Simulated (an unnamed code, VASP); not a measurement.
# Bi: VASP beside the unnamed code

```
Bi
1.0
     4.53674    0.00000    0.00000
    -2.26837    3.92893    0.00000
     0.00000    0.00000    5.19983
Bi
2
Cartesian
  0.0000 2.6193 1.3000
  2.2684 1.3096 3.8999
```

Alike in both runs: task relaxation of cell and atoms; functional PBEsol; k mesh 6 × 6 × 4; occupations gaussian, width 0.1 eV; no spin polarisation.

```csv
,VASP,unnamed code
version,VASP 6.6.1,unnamed code
potentials or method,"VASP PAW PBE potentials, release 64 (Bi_d), cutoff 600 eV","scalar-relativistic, plane waves, PAW"
valence electrons in the cell,30,30
```

The unnamed code gave:

| Item | Value |
| --- | --- |
| gap on the k mesh at the Fermi level, each at its own relaxed structure (eV) | none |
| relaxed volume (Å³/atom) | 33.34 |
| relaxed length of the cell vector where the two differ most in proportion (Å) | 4.277 |

Q: Which values does VASP return?

A: gap on the k mesh at the Fermi level, each at its own relaxed structure (eV): none; relaxed volume (Å³/atom): 33.04; relaxed length of the cell vector where the two differ most in proportion (Å): 4.259.

VASP's potentials were made for PBE, not for PBEsol. A gap of «none» marks a metal or a gap that the smearing closes.

Neither program's run includes spin-orbit coupling. Noted on VASP's run: the volume moved by over 15 %.

Time and hardware:

- unnamed code: 16 s of wall time on 1 thread of an Arm Neoverse V1, started by `dft run input.yaml --threads 1 --pin off --max-ram 2560MiB --backend cpu --events-out ev --progress --plain --runs-dir out`.

Each time is that of a single run on a host shared with other jobs, which can slow it. The unnamed code's time covers its whole relaxation, of 7 steps. The unnamed code was a development build.
